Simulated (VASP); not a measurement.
A run of VASP 6.6.1 is set up as follows.

File INCAR:

```
SYSTEM = AlN
PREC = Accurate
ENCUT = 520
EDIFF = 1E-6
ISMEAR = 0
SIGMA = 0.01
LREAL = .FALSE.
LASPH = .TRUE.
NELM = 100
ALGO = Normal
ISIF = 2
LWAVE = .FALSE.
LCHARG = .TRUE.
GGA = PE
LELF = .TRUE.
LVHAR = .TRUE.
NBANDS = 16
```

Contents of KPOINTS:

```
Automatic mesh
0
G
  9 9 6
  0 0 0
```

File POSCAR:

```
AlN
1.0
    3.1302368248      0.0000000000      0.0000000000
   -1.5651184124      2.7108646101      0.0000000000
    0.0000000000      0.0000000000      5.0179710781
Al N
2 2
Direct
    0.3333333333      0.6666666667     -0.0007718297
    0.6666666667      0.3333333333      0.4992281703
    0.3333333333      0.6666666667      0.3807718297
    0.6666666667      0.3333333333      0.8807718297
```

Potentials or basis: VASP PAW PBE potentials, release 64 (Al, N).

Launch:

```console
$ cat potpaw_PBE.64/Al/POTCAR potpaw_PBE.64/N/POTCAR > POTCAR
$ mpirun -np 1 vasp_std > vasp.out
```

Problem. Predict the band gap on the k mesh.

Solution. 4.04 eV.

Problem. What does it give for the pressure?

Solution. -0.3 GPa.

**Measured values to compare with.**

“Self-assembly of well-separated AlN nanowires directly on sputtered metallic TiN films”, 2019, arxiv:1910.07391 quotes, for a bulk crystal of AlN at 10 K: band gap 6.034 eV (an exciton energy, a little under the gap).

Against the measured gap of AlN, 6.034 eV (an exciton energy, a little under the gap; 10 K; quoted in “Self-assembly of well-separated AlN nanowires directly on sputtered metallic TiN films”, 2019, arxiv:1910.07391), the calculated 4.04 eV is off by -1.99 eV. 2 values of this kind are on record (6.034 to 6.0343 eV); this one was drawn at random. The value is that of PBE, without temperature or zero-point motion. Semilocal functionals fall short of measured gaps as a rule.

Cost: the PBE single point behind this (4 atoms in its input) took 31 s (wall time) on one MPI rank of virtual AMD Turin. The host was shared with other jobs.
